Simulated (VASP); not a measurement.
P: single point with PBE+D3(BJ)

P, a slab with vacuum:

```xyz
8
Lattice="3.3069 0.0000 0.0000 0.0000 4.3242 0.0000 0.0000 0.0000 40.5322" Properties=species:S:1:pos:R:3 pbc="T T T"
P     0.0000    2.5014   16.6476
P     1.6534    3.9849   16.6476
P     1.6534    0.3364   18.7905
P     0.0000    1.8257   18.7905
P     1.6534    2.4985   21.7417
P     0.0000    3.9878   21.7417
P     0.0000    0.3393   23.8846
P     1.6534    1.8228   23.8846
```

This cell differs from its parent crystal: a layer taken out of the bulk.

```yaml
Program: VASP 6.6.1
Task: single point
Functional: PBE
Dispersion: D3(BJ)
Potentials_or_basis: VASP PAW PBE potentials, release 64 (P)
Cutoff: 520 eV
k_mesh: 10 × 8 × 1
Occupations: gaussian, width 0.01 eV
Spin: no spin polarisation
```

```json
{
 "Largest force": "0.058 eV/Å",
 "Band gap on the k mesh": "0.12 eV",
 "Dispersion energy per atom": "-0.316 eV",
 "Ionisation potential of the upper face": "4.40 eV"
}
```

Forces on the atoms (eV/Å):
```
P    0.000  0.037  0.040
P    0.000 -0.037  0.040
P    0.000  0.040 -0.042
P    0.000 -0.040 -0.042
P    0.000  0.040  0.042
P    0.000 -0.040  0.042
P    0.000  0.037 -0.040
P    0.000 -0.037 -0.040
```

Levels at points of the mesh, in eV from the valence-band top:
```tsv
k point	band 17	band 18	band 19	band 20	band 21	band 22	band 23	band 24
(0.00, 0.00, 0.00)	-2.28	-2.22	-0.98	0.00	0.12	0.81	0.81	1.12
(0.50, 0.00, 0.00)	-2.79	-2.79	-2.42	-2.42	0.78	0.78	0.86	0.86
(0.00, 0.50, 0.00)	-1.45	-1.45	-1.19	-1.19	1.51	1.51	1.57	1.57
(0.50, 0.50, 0.00)	-2.05	-2.05	-2.05	-2.05	1.96	1.96	1.96	1.96
```

It took 9.9 min on 1 thread of AMD EPYC 9R45 96-Core Processor (Zen 5), on a shared host, peak memory 0.76 GiB.

Caveat: the cell differs from its parent crystal (a layer taken out of the bulk).
